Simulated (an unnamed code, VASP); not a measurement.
**BN in VASP and in the unnamed code**

```
B N
1.0
     2.50435    0.00000    0.00000
     0.00000    7.01909    0.00000
     0.00000    0.00000   26.56709
B N
12 12
Direct
  0.00000 0.75000 0.28230
  0.50000 0.25000 0.30952
  0.50000 0.75000 0.36394
  0.00000 0.25000 0.39115
  0.00000 0.75000 0.44558
  0.50000 0.25000 0.47279
  0.50000 0.75000 0.52721
  0.00000 0.25000 0.55442
  0.00000 0.75000 0.60885
  0.50000 0.25000 0.63606
  0.50000 0.75000 0.69048
  0.00000 0.25000 0.71770
  0.00000 0.25000 0.28230
  0.50000 0.75000 0.30952
  0.50000 0.25000 0.36394
  0.00000 0.75000 0.39115
  0.00000 0.25000 0.44558
  0.50000 0.75000 0.47279
  0.50000 0.25000 0.52721
  0.00000 0.75000 0.55442
  0.00000 0.25000 0.60885
  0.50000 0.75000 0.63606
  0.50000 0.25000 0.69048
  0.00000 0.75000 0.71770
```

Alike in both runs: task single point; functional PBEsol; k mesh 11 × 4 × 1; occupations gaussian, width 0.05 eV; no spin polarisation.

|  | VASP | unnamed code |
| --- | --- | --- |
| version | VASP 6.6.1 | unnamed code |
| potentials or method | VASP PAW PBE potentials, release 64 (B, N) | scalar-relativistic, plane waves, PAW |
| plane-wave cutoff (eV) | 520 | 420 |
| valence electrons in the cell | 96 | 96 |

```csv
,VASP,unnamed code,unnamed code less VASP
gap on the k mesh at the Fermi level (eV),none,none,-
rms of the force components (eV/Å),0.742,0.742,-0.0002
```

VASP's potentials were made for PBE, not for PBEsol. A gap of «none» marks a metal or a gap that the smearing closes. With one functional, cell and mesh, what is left measures potentials, basis and numerics. The unnamed code's warnings: xc potential rough in thin density.

Run times:

|  | VASP | unnamed code |
| --- | --- | --- |
| wall time | not given | 53 s |
| run on | 1 core | 2 threads |
| processor | virtual AMD Turin | Intel Xeon Platinum 8375C (Ice Lake) |
| launch command | `mpirun -np 1 vasp_std > vasp.out` | `dft run input.yaml --threads 2 --pin off --max-ram 5120MiB --backend cpu --events-out ev --progress --plain --runs-dir out` |

Each time is that of a single run on a shared host, so it is rough. A time includes anything else that the run computed. The unnamed code was a development build.
